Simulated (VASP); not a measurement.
Here is a VASP 6.6.1 calculation.

INCAR

```
PREC = Accurate
ENCUT = 520
EDIFF = 1E-7
ISMEAR = 0
SIGMA = 0.1
LREAL = F
LASPH = T
NELM = 150
ALGO = Normal
ISIF = 2
LWAVE = F
LCHARG = F
ISPIN = 2
MAGMOM = 0 0 0 0 0 0 0 0 2
LORBIT = 11
LDIPOL = T
IDIPOL = 3
DIPOL = 0.5 0.5 0.250
GGA = PE
IVDW = 12
NBANDS = 32
```

File KPOINTS:

```
regular mesh
0
Gamma
  6 6 1
```

The input POSCAR:

```
SiC8
1.0
    4.9313048819      0.0000000000      0.0000000000
   -2.4656524409      4.2706353015      0.0000000000
    0.0000000000      0.0000000000     17.4000331942
C Si
8 1
Direct
    0.3333333333      0.1666666667      0.2298865266
    0.3333333333      0.6666666667      0.2298865266
    0.8333333333      0.1666666667      0.2298865266
    0.8333333333      0.6666666667      0.2298865266
    0.1666666667      0.3333333333      0.2298846189
    0.1666666667      0.8333333333      0.2298846189
    0.6666666667      0.3333333333      0.2298846189
    0.6666666667      0.8333333333      0.2298846189
    0.3333333333      0.1666666667      0.4080471063
```

Potentials or basis: VASP PAW PBE potentials, release 64 (C, Si).

Command:

```sh
$ cat potpaw_PBE.64/C/POTCAR potpaw_PBE.64/Si/POTCAR > POTCAR
$ mpirun -np 1 vasp_std > vasp.out
```

(1) What does it give for the dispersion energy per atom?

(2) Predict the net moment.

Results:

(1) -0.111 eV.

(2) 1.89 μB per cell.

Caveat: a moment this small can come from the mesh or the smearing.

Run time: the PBE+D3(BJ) single point behind this (9 atoms in its input) took 4.4 min (wall time) on one MPI rank of Intel Xeon 6975P-C (Granite Rapids). The host was shared with other jobs, which can slow a run.
